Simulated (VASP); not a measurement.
# GaAs3 (Fm-3m) in VASP: single point with PBE

Aim: the single point of GaAs3 with PBE.

Everything below comes from runs of VASP 6.6.1. Logs are shortened: lines on timing, memory, paths and dates and some standing lists are left out, and cuts for length are marked.

## 1. The cell of the first run

Symmetry: Fm-3m, No. 225, cubic system. The conventional cell has a = 7.150 Å, b = 7.150 Å, c = 7.150 Å, α = 90.00°, β = 90.00°, γ = 90.00°. Ga (site symmetry m-3m) has 14 As at 3.10 to 3.57 Å within 4.1 Å. Within 4.1 Å of As (site symmetry m-3m) lie 8 As at 3.10 Å and 6 Ga at 3.57 Å. Within 4.1 Å of As (site symmetry -43m) lie 4 Ga at 3.10 Å and 10 As at 3.10 to 3.57 Å.

## 2. Single point, PBE

The input, INCAR:

```
ALGO     = Normal         # electronic algorithm
EDIFF    = 1E-6           # SCF threshold, eV
ENCUT    = 500            # plane-wave cutoff, eV
GGA      = PE             # functional
GGA_COMPAT= F            
ISIF     = 2              # what is computed and relaxed
ISMEAR   = 0              # smearing method
LASPH    = T              # aspherical terms in the spheres
LCHARG   = F              # write CHGCAR
LREAL    = F              # projectors in reciprocal space
LWAVE    = F              # write WAVECAR
NBANDS   = 22             # bands
NELM     = 120            # most SCF steps
PREC     = Accurate       # precision mode
SIGMA    = 0.1            # smearing width, eV
```

The input, KPOINTS:

```
k-points
0
Gamma
  4 4 4
```

The input, POSCAR:

```
GaAs3
1.0
    0.0000000000      3.5747720301      3.5747720301
    3.5747720301      0.0000000000      3.5747720301
    3.5747720301      3.5747720301      0.0000000000
Ga As
1 3
Direct
    0.0000000000      0.0000000000      0.0000000000
    0.5000000000      0.5000000000      0.5000000000
    0.2500000000      0.2500000000      0.2500000000
    0.7500000000      0.7500000000      0.7500000000
```

Potentials or basis: VASP PAW PBE potentials, release 64 (Ga_d, As).

Run with:

```
> cat potpaw_PBE.64/Ga_d/POTCAR potpaw_PBE.64/As/POTCAR > POTCAR
> mpirun -np 1 vasp_std > vasp.out
```

OUTCAR:

```text
EDIFF = 1E-6
   ENCUT = 500
   GGA = PE
   ISIF = 2
   ISMEAR = 0
   LASPH = T
   LREAL = F
   NELM = 120
   PREC = Accurate

 ion  position               nearest neighbor table
   1  0.000  0.000  0.000-
   2  0.500  0.500  0.500-
   3  0.250  0.250  0.250-
   4  0.750  0.750  0.750-

  LATTYP: Found a face centered cubic cell.
 ALAT       =     7.1495440602

  Lattice vectors:

 A1 = (   0.0000000000,   3.5747720301,   3.5747720301)
 A2 = (   3.5747720301,   0.0000000000,   3.5747720301)
 A3 = (   3.5747720301,   3.5747720301,   0.0000000000)

Analysis of symmetry for initial positions (statically):
=====================================================================
 Subroutine PRICEL returns:
 Original cell was already a primitive cell.

 Routine SETGRP: Setting up the symmetry group for a
 face centered cubic supercell.

 Subroutine GETGRP returns: Found 48 space group operations
 (whereof 48 operations were pure point group operations)
 out of a pool of 48 trial point group operations.

The static configuration has the point symmetry O_h .

Analysis of symmetry for dynamics (positions and initial velocities):
=====================================================================
 Subroutine PRICEL returns:
 Original cell was already a primitive cell.

 Routine SETGRP: Setting up the symmetry group for a
 face centered cubic supercell.

 Subroutine GETGRP returns: Found 48 space group operations
 (whereof 48 operations were pure point group operations)
 out of a pool of 48 trial point group operations.

The dynamic configuration has the point symmetry O_h .

 Subroutine INISYM returns: Found 48 space group operations
 (whereof 48 operations are pure point group operations),
 and found     1 'primitive' translations

----------------------------------------------------------------------------------------

                                     Primitive cell

  volume of cell :      91.3640

  direct lattice vectors                    reciprocal lattice vectors
     0.000000000  3.574772030  3.574772030    -0.139869059  0.139869059  0.139869059
     3.574772030  0.000000000  3.574772030     0.139869059 -0.139869059  0.139869059
     3.574772030  3.574772030  0.000000000     0.139869059  0.139869059 -0.139869059

  length of vectors
     5.055491087  5.055491087  5.055491087     0.242260317  0.242260317  0.242260317

  position of ions in fractional coordinates (direct lattice)
     0.000000000  0.000000000  0.000000000
     0.500000000  0.500000000  0.500000000
     0.250000000  0.250000000  0.250000000
     0.750000000  0.750000000  0.750000000

  ion indices of the primitive-cell ions
   primitive index   ion index
                 1           1
                 2           2
                 3           3
                 4           4

----------------------------------------------------------------------------------------

 KPOINTS: k-points

Automatic generation of k-mesh.
 Grid dimensions read from file:
 generate k-points for:    4    4    4

 Generating k-lattice:

  Cartesian coordinates                     Fractional coordinates (reciprocal lattice)
    -0.034967265  0.034967265  0.034967265     0.250000000  0.000000000  0.000000000
     0.034967265 -0.034967265  0.034967265     0.000000000  0.250000000  0.000000000
     0.034967265  0.034967265 -0.034967265     0.000000000  0.000000000  0.250000000

  Length of vectors
     0.060565079  0.060565079  0.060565079

  Shift w.r.t. Gamma in fractional coordinates (k-lattice)
     0.000000000  0.000000000  0.000000000

 Subroutine IBZKPT returns following result:
 ===========================================

 Found      8 irreducible k-points:

 Following reciprocal coordinates:
            Coordinates               Weight
  0.000000  0.000000  0.000000      1.000000
  0.250000  0.000000  0.000000      8.000000
  0.500000  0.000000  0.000000      4.000000
  0.250000  0.250000  0.000000      6.000000
  0.500000  0.250000  0.000000     24.000000
 -0.250000  0.250000  0.000000     12.000000
  0.500000  0.500000  0.000000      3.000000
 -0.250000  0.500000  0.250000      6.000000
   k-points           NKPTS =      8   k-points in BZ     NKDIM =      8   number of bands    NBANDS=     22
   number of dos      NEDOS =    301   number of ions     NIONS =      4
   total plane-waves  NPLWV =  64000
   dimension x,y,z NGX =    40 NGY =   40 NGZ =   40
   dimension x,y,z NGXF=    80 NGYF=   80 NGZF=   80
   ions per type =               1   3
   NGX,Y,Z   is equivalent  to a cutoff of  13.15, 13.15, 13.15 a.u.
   NGXF,Y,Z  is equivalent  to a cutoff of  26.31, 26.31, 26.31 a.u.
 SYSTEM =  unknown system
   PREC   = accura    normal or accurate (medium, high low for compatibility)
   ISTART =      0    job   : 0-new  1-cont  2-samecut
   ICHARG =      2    charge: 1-file 2-atom 10-const
   ISPIN  =      1    spin polarized calculation?
   LNONCOLLINEAR =      F non collinear calculations
   LSORBIT =      F    spin-orbit coupling
   LASPH  =      T    aspherical Exc in radial PAW
   ENCUT  =  500.0 eV  36.75 Ry    6.06 a.u.   9.22  9.22  9.22*2*pi/ulx,y,z
   NELM   =    120;   NELMIN=  2; NELMDL= -5     # of ELM steps
   EDIFF  = 0.1E-05   stopping-criterion for ELM
   LREAL  =      F    real-space projection
   EDIFFG = 0.1E-04   stopping-criterion for IOM
   NSW    =      0    number of steps for IOM
   IBRION =     -1    ionic relax: 0-MD 1-quasi-New 2-CG
   NFREE  =      0    steps in history (QN), initial steepest desc. (CG)
   ISIF   =      2    stress and relaxation
   ISYM   =      2    0-nonsym 1-usesym 2-fastsym
   POTIM  = 0.5000    time-step for ionic-motion
   TEBEG  =    0.0;   TEEND  =   0.0 temperature during run
   PSTRESS=    0.0 pullay stress
   NELECT =      28.0000    total number of electrons
   NUPDOWN=      -1.0000    fix difference up-down
   EMIN   =  10.00;   EMAX   =-10.00  energy-range for DOS
   EFERMI =   0.00;   METHOD = LEGACY
   ISMEAR =     0;   SIGMA  =   0.10  broadening in eV -4-tet -1-fermi 0-gaus
   EFERMI_NEDOS =   21; number of points for ismear=-14 and -15
   IALGO  =     38    algorithm
   IMIX   =      4    mixing-type and parameters
     AMIX     =   0.40;   BMIX     =  1.00
     AMIX_MAG =   1.60;   BMIX_MAG =  1.00
  volume/ion in A,a.u.               =      22.84       154.14
  Fermi-wavevector in a.u.,A,eV,Ry     =   1.103746  2.085778 16.575370  1.218255
  Thomas-Fermi vector in A             =   2.240209
   LORBIT       =      0    0 simple, 1 ext, 2 COOP (PROOUT), +10 PAW based schemes
   GGA     = PE    functional components
   LHFCALC =     F    Hartree Fock is set to
   AEXX    =    0.0000 exact exchange contribution
   IVDW    =     0    specifies the selected vdW correction
   LEPSILON=     F    determine dielectric tensor
   LRPA    =     F    only Hartree local field effects (RPA)
 non-spin polarized calculation
 Gauss-broadening in eV      SIGMA  =   0.10
  energy-cutoff  :      500.00
  volume of cell :       91.36
 maximum number of plane-waves:      2332
 NGX is ok and might be reduce to    40
   NGX = 19   NGY = 19   NGZ = 19

 number of electron      28.0000003 magnetization

 Free energy of the ion-electron system (eV)
  ---------------------------------------------------
  ext. energy  EPLUGINS =         0.00000000
  ---------------------------------------------------
  free energy    TOTEN  =       -14.84143258 eV

  energy without entropy =      -14.80543656  energy(sigma->0) =      -14.82343457

 E-fermi :   4.4074     XC(G=0): -10.0099

 val. band max:        4.3503699040   @ k =   0.5000   0.2500   0.0000
 cond. band min:       4.4660163090   @ k =  -0.2500   0.2500   0.0000
 fundamental gap:      0.1156464051
 Fermi energy:         4.4073680587

 k-point     1 :       0.0000    0.0000    0.0000
  band No.  band energies     occupation
      1     -10.4540      2.00000
      2     -10.4540      2.00000
      3     -10.4540      2.00000
      4     -10.4409      2.00000
      5     -10.4409      2.00000
      6      -8.6866      2.00000
[... 14 lines left out ...]
     21      10.5474      0.00000
     22      10.5474      0.00000

 k-point     2 :       0.2500    0.0000    0.0000
  band No.  band energies     occupation
      1     -10.4584      2.00000
      2     -10.4527      2.00000
      3     -10.4527      2.00000
      4     -10.4411      2.00000
      5     -10.4411      2.00000
      6      -8.2411      2.00000
[... 14 lines left out ...]
     21       9.6241      0.00000
     22      10.8169      0.00000

 k-point     3 :       0.5000    0.0000    0.0000
  band No.  band energies     occupation
      1     -10.4634      2.00000
      2     -10.4516      2.00000
      3     -10.4516      2.00000
      4     -10.4411      2.00000
      5     -10.4411      2.00000
      6      -7.3122      2.00000
[... 14 lines left out ...]
     21       9.9444      0.00000
     22      14.0432      0.00000

 k-point     4 :       0.2500    0.2500    0.0000
  band No.  band energies     occupation
      1     -10.4608      2.00000
      2     -10.4513      2.00000
      3     -10.4513      2.00000
      4     -10.4435      2.00000
      5     -10.4401      2.00000
      6      -8.0913      2.00000
[... 14 lines left out ...]
     21       9.1944      0.00000
     22       9.5753      0.00000

 k-point     5 :       0.5000    0.2500    0.0000
  band No.  band energies     occupation
      1     -10.4626      2.00000
      2     -10.4531      2.00000
      3     -10.4499      2.00000
      4     -10.4445      2.00000
      5     -10.4404      2.00000
      6      -7.1670      2.00000
[... 14 lines left out ...]
     21       9.7495      0.00000
     22      11.9898      0.00000

 k-point     6 :      -0.2500    0.2500    0.0000
  band No.  band energies     occupation
      1     -10.4587      2.00000
      2     -10.4556      2.00000
      3     -10.4510      2.00000
      4     -10.4422      2.00000
      5     -10.4416      2.00000
      6      -7.5435      2.00000
[... 14 lines left out ...]
     21       9.8405      0.00000
     22      12.1827      0.00000

 k-point     7 :       0.5000    0.5000    0.0000
  band No.  band energies     occupation
      1     -10.4679      2.00000
      2     -10.4484      2.00000
      3     -10.4484      2.00000
      4     -10.4475      2.00000
      5     -10.4394      2.00000
      6      -6.6152      2.00000
[... 14 lines left out ...]
     21       9.8124      0.00000
     22      11.3998      0.00000

 k-point     8 :      -0.2500    0.5000    0.2500
  band No.  band energies     occupation
      1     -10.4587      2.00000
      2     -10.4587      2.00000
      3     -10.4484      2.00000
      4     -10.4454      2.00000
      5     -10.4406      2.00000
      6      -6.3099      2.00000
[... 14 lines left out ...]
     21       8.8950      0.00000
     22      13.1669      0.00000

------------------------ aborting loop because EDIFF is reached ----------------------------------------

  FORCE on cell =-STRESS in cart. coord.  units (eV):
  Direction    XX          YY          ZZ          XY          YZ          ZX
  --------------------------------------------------------------------------------------
  -------------------------------------------------------------------------------------
  Total       -4.9019277     -4.9019277     -4.9019277      0.0000000      0.0000000      0.0000000
  in kB      -85.9611932    -85.9611932    -85.9611932      0.0000000      0.0000000      0.0000000
  external PRESSURE =     -85.9611932 kB  Pullay stress =       0.0000000 kB

 VOLUME and BASIS-vectors are now :
 -----------------------------------------------------------------------------
  energy-cutoff  :      500.00
  volume of cell :       91.36
      direct lattice vectors                 reciprocal lattice vectors
     0.000000000  3.574772030  3.574772030    -0.139869059  0.139869059  0.139869059
     3.574772030  0.000000000  3.574772030     0.139869059 -0.139869059  0.139869059
     3.574772030  3.574772030  0.000000000     0.139869059  0.139869059 -0.139869059

 POSITION                                       TOTAL-FORCE (eV/Angst)
 -----------------------------------------------------------------------------------
      0.00000      0.00000      0.00000         0.000000      0.000000      0.000000
      3.57477      3.57477      3.57477         0.000000      0.000000      0.000000
      1.78739      1.78739      1.78739        -0.000000     -0.000000     -0.000000
      5.36216      5.36216      5.36216         0.000000      0.000000      0.000000
 -----------------------------------------------------------------------------------
    total drift:                               -0.000000      0.000000      0.000000

  FREE ENERGIE OF THE ION-ELECTRON SYSTEM (eV)
  ---------------------------------------------------
  free  energy   TOTEN  =       -14.8414325840 eV

  energy  without entropy=      -14.8054365646  energy(sigma->0) =      -14.82343457
```

It took 24 s on 1 thread of Intel Xeon 8481C, shared host; peak memory 0.23 GiB.

Results:

```
Free energy            : -14.8414 eV
Pressure               : -8.6 GPa
Band gap on the k mesh : zero (bands 14 and 15 overlap by 3.26 eV)
```

Levels at points of the mesh, in eV from the Fermi level:
| k point | band 12 | band 13 | band 14 | band 15 | band 16 | band 17 |
| --- | --- | --- | --- | --- | --- | --- |
| (0.00, 0.00, 0.00) | -2.37 | -2.19 | -2.19 | -2.19 | -0.46 | -0.46 |
| (0.50, 0.00, 0.00) | -2.40 | -2.40 | -0.60 | -0.35 | 1.87 | 1.87 |
| (0.50, 0.50, 0.00) | -0.14 | 0.76 | 0.78 | 0.78 | 1.54 | 1.80 |

Caveat: the k points lie up to 0.38 Å⁻¹ apart, too coarse for converged energies and pressures of a metal.

The gap in the log of VASP goes by the Fermi energy; the results here count the filled bands.